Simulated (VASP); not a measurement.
# CmCl2 (Fm-3m) in VASP: a series of runs

CmCl2 is run at these levels: PBEsol; tasks: single point.

Everything below comes from runs of VASP 6.6.1. Logs are shortened: lines on timing, memory, paths and dates and some standing lists are left out, and cuts for length are marked.

**1. The cell of the first run**

Symmetry: Fm-3m, No. 225, cubic system. Conventional cell: a = 7.187 Å, b = 7.187 Å, c = 7.187 Å, α = 90.00°, β = 90.00°, γ = 90.00°. Within 4.1 Å of Cm (site symmetry m-3m) lie 8 Cl at 3.11 Å. Within 4.1 Å of Cl (site symmetry -43m) lie 4 Cm at 3.11 Å and 6 Cl at 3.59 Å.

**2. Single point, PBEsol, collinear spin**

Input file INCAR:

```
ALGO = Fast
EDIFF = 1E-7
ENCUT = 520
GGA = PS
ISIF = 2
ISMEAR = 0
ISPIN = 2
LASPH = True
LCHARG = False
LMAXMIX = 6
LORBIT = 11
LREAL = False
LWAVE = False
MAGMOM = 7 0 0
NBANDS = 27
NELM = 150
PREC = Accurate
SIGMA = 0.05
```

Input file KPOINTS:

```
k-points
0
Gamma
  4 4 4
```

Input file POSCAR:

```
CmCl2
1.0
    0.0000000000      3.5934316444      3.5934316444
    3.5934316444      0.0000000000      3.5934316444
    3.5934316444      3.5934316444      0.0000000000
Cm Cl
1 2
Direct
    0.0000000000      0.0000000000      0.0000000000
    0.2500000000      0.2500000000      0.2500000000
    0.7500000000      0.7500000000      0.7500000000
```

Potentials or basis: VASP PAW PBE potentials, release 64 (Cm, Cl).

Run with:

```sh
$ cat potpaw_PBE.64/Cm/POTCAR potpaw_PBE.64/Cl/POTCAR > POTCAR
$ mpirun -np 1 vasp_std > vasp.out
```

OUTCAR:

```text
EDIFF = 1E-7
   ENCUT = 520
   GGA = PS
   ISIF = 2
   ISMEAR = 0
   ISPIN = 2
   LASPH = True
   LORBIT = 11
   LREAL = False
   NELM = 150
   PREC = Accurate

 ion  position               nearest neighbor table
   1  0.000  0.000  0.000-
   2  0.250  0.250  0.250-
   3  0.750  0.750  0.750-

  LATTYP: Found a face centered cubic cell.
 ALAT       =     7.1868632888

  Lattice vectors:

 A1 = (   0.0000000000,   3.5934316444,   3.5934316444)
 A2 = (   3.5934316444,   0.0000000000,   3.5934316444)
 A3 = (   3.5934316444,   3.5934316444,   0.0000000000)

Analysis of symmetry for initial positions (statically):
=====================================================================
 Subroutine PRICEL returns:
 Original cell was already a primitive cell.

 Routine SETGRP: Setting up the symmetry group for a
 face centered cubic supercell.

 Subroutine GETGRP returns: Found 48 space group operations
 (whereof 48 operations were pure point group operations)
 out of a pool of 48 trial point group operations.

The static configuration has the point symmetry O_h .

Analysis of symmetry for dynamics (positions and initial velocities):
=====================================================================
 Subroutine PRICEL returns:
 Original cell was already a primitive cell.

 Routine SETGRP: Setting up the symmetry group for a
 face centered cubic supercell.

 Subroutine GETGRP returns: Found 48 space group operations
 (whereof 48 operations were pure point group operations)
 out of a pool of 48 trial point group operations.

The dynamic configuration has the point symmetry O_h .

Analysis of structural, dynamic, and magnetic symmetry:
=====================================================================
 Subroutine PRICEL returns:
 Original cell was already a primitive cell.

 Routine SETGRP: Setting up the symmetry group for a
 face centered cubic supercell.

 Subroutine GETGRP returns: Found 48 space group operations
 (whereof 48 operations were pure point group operations)
 out of a pool of 48 trial point group operations.

The overall configuration has the point symmetry O_h .

 Subroutine INISYM returns: Found 48 space group operations
 (whereof 48 operations are pure point group operations),
 and found     1 'primitive' translations

----------------------------------------------------------------------------------------

                                     Primitive cell

  volume of cell :      92.8022

  direct lattice vectors                    reciprocal lattice vectors
     0.000000000  3.593431644  3.593431644    -0.139142761  0.139142761  0.139142761
     3.593431644  0.000000000  3.593431644     0.139142761 -0.139142761  0.139142761
     3.593431644  3.593431644  0.000000000     0.139142761  0.139142761 -0.139142761

  length of vectors
     5.081879767  5.081879767  5.081879767     0.241002331  0.241002331  0.241002331

  position of ions in fractional coordinates (direct lattice)
     0.000000000  0.000000000  0.000000000
     0.250000000  0.250000000  0.250000000
     0.750000000  0.750000000  0.750000000

  ion indices of the primitive-cell ions
   primitive index   ion index
                 1           1
                 2           2
                 3           3

----------------------------------------------------------------------------------------

 KPOINTS: k-points

Automatic generation of k-mesh.
 Grid dimensions read from file:
 generate k-points for:    4    4    4

 Generating k-lattice:

  Cartesian coordinates                     Fractional coordinates (reciprocal lattice)
    -0.034785690  0.034785690  0.034785690     0.250000000  0.000000000  0.000000000
     0.034785690 -0.034785690  0.034785690     0.000000000  0.250000000  0.000000000
     0.034785690  0.034785690 -0.034785690     0.000000000  0.000000000  0.250000000

  Length of vectors
     0.060250583  0.060250583  0.060250583

  Shift w.r.t. Gamma in fractional coordinates (k-lattice)
     0.000000000  0.000000000  0.000000000

 Subroutine IBZKPT returns following result:
 ===========================================

 Found      8 irreducible k-points:

 Following reciprocal coordinates:
            Coordinates               Weight
  0.000000  0.000000  0.000000      1.000000
  0.250000  0.000000  0.000000      8.000000
  0.500000  0.000000  0.000000      4.000000
  0.250000  0.250000  0.000000      6.000000
  0.500000  0.250000  0.000000     24.000000
 -0.250000  0.250000  0.000000     12.000000
  0.500000  0.500000  0.000000      3.000000
 -0.250000  0.500000  0.250000      6.000000
   k-points           NKPTS =      8   k-points in BZ     NKDIM =      8   number of bands    NBANDS=     27
   number of dos      NEDOS =    301   number of ions     NIONS =      3
   total plane-waves  NPLWV =  64000
   dimension x,y,z NGX =    40 NGY =   40 NGZ =   40
   dimension x,y,z NGXF=    80 NGYF=   80 NGZF=   80
   ions per type =               1   2
   NGX,Y,Z   is equivalent  to a cutoff of  13.09, 13.09, 13.09 a.u.
   NGXF,Y,Z  is equivalent  to a cutoff of  26.17, 26.17, 26.17 a.u.
 SYSTEM =  unknown system
   PREC   = accura    normal or accurate (medium, high low for compatibility)
   ISTART =      0    job   : 0-new  1-cont  2-samecut
   ICHARG =      2    charge: 1-file 2-atom 10-const
   ISPIN  =      2    spin polarized calculation?
   LNONCOLLINEAR =      F non collinear calculations
   LSORBIT =      F    spin-orbit coupling
   LASPH  =      T    aspherical Exc in radial PAW
   ENCUT  =  520.0 eV  38.22 Ry    6.18 a.u.   9.45  9.45  9.45*2*pi/ulx,y,z
   NELM   =    150;   NELMIN=  2; NELMDL= -5     # of ELM steps
   EDIFF  = 0.1E-06   stopping-criterion for ELM
   LREAL  =      F    real-space projection
   EDIFFG = 0.1E-05   stopping-criterion for IOM
   NSW    =      0    number of steps for IOM
   IBRION =     -1    ionic relax: 0-MD 1-quasi-New 2-CG
   NFREE  =      0    steps in history (QN), initial steepest desc. (CG)
   ISIF   =      2    stress and relaxation
   ISYM   =      2    0-nonsym 1-usesym 2-fastsym
   POTIM  = 0.5000    time-step for ionic-motion
   TEBEG  =    0.0;   TEEND  =   0.0 temperature during run
   PSTRESS=    0.0 pullay stress
   NELECT =      32.0000    total number of electrons
   NUPDOWN=      -1.0000    fix difference up-down
   EMIN   =  10.00;   EMAX   =-10.00  energy-range for DOS
   EFERMI =   0.00;   METHOD = LEGACY
   ISMEAR =     0;   SIGMA  =   0.05  broadening in eV -4-tet -1-fermi 0-gaus
   EFERMI_NEDOS =   21; number of points for ismear=-14 and -15
   IALGO  =     68    algorithm
   IMIX   =      4    mixing-type and parameters
     AMIX     =   0.40;   BMIX     =  1.00
     AMIX_MAG =   1.60;   BMIX_MAG =  1.00
  volume/ion in A,a.u.               =      30.93       208.75
  Fermi-wavevector in a.u.,A,eV,Ry     =   1.147992  2.169390 17.930915  1.317885
  Thomas-Fermi vector in A             =   2.284669
   LORBIT       =     11    0 simple, 1 ext, 2 COOP (PROOUT), +10 PAW based schemes
   GGA     = PS    functional components
   LHFCALC =     F    Hartree Fock is set to
   AEXX    =    0.0000 exact exchange contribution
   IVDW    =     0    specifies the selected vdW correction
   LEPSILON=     F    determine dielectric tensor
   LRPA    =     F    only Hartree local field effects (RPA)
 spin polarized calculation
 RMM-DIIS sequential band-by-band and
 Gauss-broadening in eV      SIGMA  =   0.05
  energy-cutoff  :      520.00
  volume of cell :       92.80
 maximum number of plane-waves:      2525
 NGX is ok and might be reduce to    40
   NGX = 19   NGY = 19   NGZ = 19

 number of electron      31.9999998 magnetization       6.7143017

 Free energy of the ion-electron system (eV)
  ---------------------------------------------------
  ext. energy  EPLUGINS =         0.00000000
  ---------------------------------------------------
  free energy    TOTEN  =       -26.68711913 eV

  energy without entropy =      -26.67335707  energy(sigma->0) =      -26.68023810

 E-fermi :   6.1979     XC(G=0):  -8.8241

 val. band max:        6.1826457394   @ k =  -0.2500   0.2500   0.0000
 cond. band min:       6.2187193019   @ k =   0.5000   0.5000   0.0000
 fundamental gap:      0.0360735625
 Fermi energy:         6.1978501879

 spin component 1

 k-point     1 :       0.0000    0.0000    0.0000
  band No.  band energies     occupation
      1     -46.8197      1.00000
      2     -16.9615      1.00000
      3     -16.9615      1.00000
      4     -16.9615      1.00000
      5     -11.8392      1.00000
      6     -11.1018      1.00000
[... 19 lines left out ...]
     26       9.9948      0.00000
     27       9.9950      0.00000
[... 181 lines left out ...]
 k-point     8 :      -0.2500    0.5000    0.2500
  band No.  band energies     occupation
      1     -46.8194      1.00000
      2     -17.0165      1.00000
      3     -17.0165      1.00000
      4     -16.9788      1.00000
      5     -11.3533      1.00000
      6     -11.3533      1.00000
[... 19 lines left out ...]
     26      11.1753      0.00000
     27      11.4893      0.00000
 Fermi energy:         6.1978501879

 spin component 2

 k-point     1 :       0.0000    0.0000    0.0000
  band No.  band energies     occupation
      1     -43.4289      1.00000
      2     -14.4632      1.00000
      3     -14.4632      1.00000
      4     -14.4632      1.00000
      5     -11.8212      1.00000
      6     -11.1068      1.00000
[... 19 lines left out ...]
     26      10.4871      0.00000
     27      10.4871      0.00000
[... 181 lines left out ...]
 k-point     8 :      -0.2500    0.5000    0.2500
  band No.  band energies     occupation
      1     -43.4284      1.00000
      2     -14.5857      1.00000
      3     -14.5857      1.00000
      4     -14.4903      1.00000
      5     -11.2808      1.00000
      6     -11.2808      1.00000
[... 19 lines left out ...]
     26      11.9473      0.00000
     27      12.1069      0.00000

------------------------ aborting loop because EDIFF is reached ----------------------------------------

  FORCE on cell =-STRESS in cart. coord.  units (eV):
  Direction    XX          YY          ZZ          XY          YZ          ZX
  --------------------------------------------------------------------------------------
  -------------------------------------------------------------------------------------
  Total       -3.5939325     -3.5939325     -3.5939325      0.0000000      0.0000000      0.0000000
  in kB      -62.0472209    -62.0472209    -62.0472209      0.0000000      0.0000000      0.0000000
  external PRESSURE =     -62.0472209 kB  Pullay stress =       0.0000000 kB

 VOLUME and BASIS-vectors are now :
 -----------------------------------------------------------------------------
  energy-cutoff  :      520.00
  volume of cell :       92.80
      direct lattice vectors                 reciprocal lattice vectors
     0.000000000  3.593431644  3.593431644    -0.139142761  0.139142761  0.139142761
     3.593431644  0.000000000  3.593431644     0.139142761 -0.139142761  0.139142761
     3.593431644  3.593431644  0.000000000     0.139142761  0.139142761 -0.139142761

 POSITION                                       TOTAL-FORCE (eV/Angst)
 -----------------------------------------------------------------------------------
      0.00000      0.00000      0.00000         0.000000      0.000000      0.000000
      1.79672      1.79672      1.79672        -0.000000      0.000000      0.000000
      5.39015      5.39015      5.39015         0.000000     -0.000000     -0.000000
 -----------------------------------------------------------------------------------
    total drift:                               -0.000000      0.000000      0.000000

  FREE ENERGIE OF THE ION-ELECTRON SYSTEM (eV)
  ---------------------------------------------------
  free  energy   TOTEN  =       -26.6871191315 eV

  energy  without entropy=      -26.6733570664  energy(sigma->0) =      -26.68023810

 total charge

# of ion       s       p       d       f       tot
--------------------------------------------------
    1        2.125   6.267   0.299   7.451  16.141
    2        1.590   3.482   0.000   0.000   5.072
    3        1.590   3.482   0.000   0.000   5.072
--------------------------------------------------
tot          5.305  13.231   0.299   7.451  26.286

 magnetization (x)

# of ion       s       p       d       f       tot
--------------------------------------------------
    1        0.055  -0.126   0.094   6.295   6.318
    2        0.006  -0.019   0.000   0.000  -0.013
    3        0.006  -0.019   0.000   0.000  -0.013
--------------------------------------------------
tot          0.067  -0.163   0.094   6.295   6.293
```

Run time: 2.5 min. Hardware: 1 thread of Intel Xeon Platinum 8488C (Sapphire Rapids), shared host; peak memory 0.32 GiB.

Results:

| Item | Value |
| --- | --- |
| Free energy | -26.6871 eV |
| Pressure | -6.2 GPa |
| Net moment | 6.71 μB per cell |
| Site moments | Cm +6.32; Cl -0.01 μB |
| Valence electrons inside the program's atomic spheres | Cm 16.14; Cl 5.07 |

Caveat: the k points lie up to 0.38 Å⁻¹ apart; the magnetic or orbital state may not be the lowest; the PAW data sets were made with another functional, which shifts forces and pressure a little; spin-orbit coupling is left out, which moves the levels of the heavy elements. With open d or f shells a metallic result of PBEsol can be an artefact of self-interaction; +U or a hybrid may open a gap.

**3. Single point, PBEsol, collinear spin**

This run uses another cell than the first one, of 24.51 Å³/atom.

Input file INCAR:

```
  ALGO = Normal
  EDIFF = 1E-6
  ENCUT = 520
  GGA = PS
  ISIF = 2
  ISMEAR = 0
  ISPIN = 2
  LASPH = T
  LCHARG = T
  LELF = T
  LMAXMIX = 6
  LORBIT = 11
  LREAL = F
  LVHAR = T
  LWAVE = F
  MAGMOM = 6.77 0 0
  NBANDS = 27
  NELM = 150
  PREC = Accurate
  SIGMA = 0.05
```

Input file KPOINTS:

```
k-points
0
Gamma
  8 8 8
```

Input file POSCAR:

```
CmCl2
1.0
    0.0000000000      3.3250073426      3.3250073426
    3.3250073426      0.0000000000      3.3250073426
    3.3250073426      3.3250073426      0.0000000000
Cm Cl
1 2
Direct
    0.0000000000      0.0000000000      0.0000000000
    0.2500000000      0.2500000000      0.2500000000
    0.7500000000      0.7500000000      0.7500000000
```

Potentials or basis: VASP PAW PBE potentials, release 64 (Cm, Cl).

Run with:

```sh
$ cat potpaw_PBE.64/Cm/POTCAR potpaw_PBE.64/Cl/POTCAR > POTCAR
$ mpirun -np 1 vasp_std > vasp.out
```

Wall time 4.3 min (1 thread of Intel Xeon Platinum 8488C (Sapphire Rapids), shared host); peak memory 0.3 GiB.

The run converged. Its results:

* Free energy: -27.2274 eV
* Pressure: -0.7 GPa
* Net moment: 6.51 μB per cell
* Site moments: Cm +6.30; Cl -0.01 μB
* Valence electrons inside the program's atomic spheres: Cm 16.28; Cl 5.11

Levels at points of the mesh, in eV from the Fermi level:
Spin up:
```csv
k point,band 16,band 17,band 18,band 19,band 20,band 21,band 22,band 23
"(0.00, 0.00, 0.00)",-3.07,-2.75,-2.75,-2.75,-0.34,-0.20,-0.20,4.23
"(0.50, 0.00, 0.00)",-3.18,-2.90,-2.90,-2.89,0.56,0.56,1.86,3.03
"(0.50, 0.50, 0.00)",-3.07,-3.04,-3.04,-2.63,-0.86,1.38,1.60,2.45
```
Spin down:
| k point | band 11 | band 12 | band 13 | band 14 | band 15 | band 16 |
| --- | --- | --- | --- | --- | --- | --- |
| (0.00, 0.00, 0.00) | -5.55 | -5.55 | -0.03 | 0.41 | 0.41 | 0.41 |
| (0.50, 0.00, 0.00) | -6.31 | -6.31 | -0.17 | 0.21 | 0.21 | 0.42 |
| (0.50, 0.50, 0.00) | -5.71 | -5.29 | -0.32 | -0.02 | 0.15 | 0.15 |

Caveat: the magnetic or orbital state may not be the lowest; the PAW data sets were made with another functional, which shifts forces and pressure a little; spin-orbit coupling is left out, which moves the levels of the heavy elements.

(Continued in part 2 of 2.)
